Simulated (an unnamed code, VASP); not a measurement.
## One calculation of HgTe, two programs

```xyz
2
Lattice="-2.7309 2.7309 1.7850 2.7309 -2.7309 1.7850 2.7309 2.7309 -1.7850" Properties=species:S:1:pos:R:3 pbc="T T T"
Hg    2.7309    0.0000    0.8925
Te    0.0000    0.0000    0.0000
```

Alike in both runs: task single point; functional PBEsol; k mesh 24 × 24 × 24; occupations gaussian, width 0.15 eV; no spin polarisation.

```csv
,VASP,unnamed code
version,VASP 6.6.1,unnamed code
potentials or method,"VASP PAW PBE potentials, release 64 (Hg, Te)","scalar-relativistic, plane waves, PAW"
plane-wave cutoff (eV),520,420
valence electrons in the cell,18,36
```

|  | VASP | unnamed code | unnamed code less VASP |
| --- | --- | --- | --- |
| gap on the k mesh at the Fermi level (eV) | none | none | - |
| pressure (GPa) | 2.5 | 2.3 | -0.20 |
| traceless stress, the component that is largest in VASP (GPa) | -2.32 | -2.17 | +0.148 |

VASP's potentials were made for PBE, not for PBEsol. A gap of «none» marks a metal or a gap that the smearing closes. With one functional, cell and mesh, what is left measures potentials, basis and numerics. VASP's potentials hold 18 valence electrons a cell and the unnamed code's 36, so a difference there can come from the potentials and not from the codes.

Neither program's run includes spin-orbit coupling.

Run times:

- unnamed code: 109 s of wall time on 1 thread of an Arm Neoverse V1, started by `dft run input.yaml --threads 1 --pin off --max-ram 2560MiB --backend cpu --events-out ev --progress --plain --runs-dir out`.

Each time is that of a single run on a host shared with other jobs, which can slow it. A run may also have computed things that aren't shown. The unnamed code was a development build.
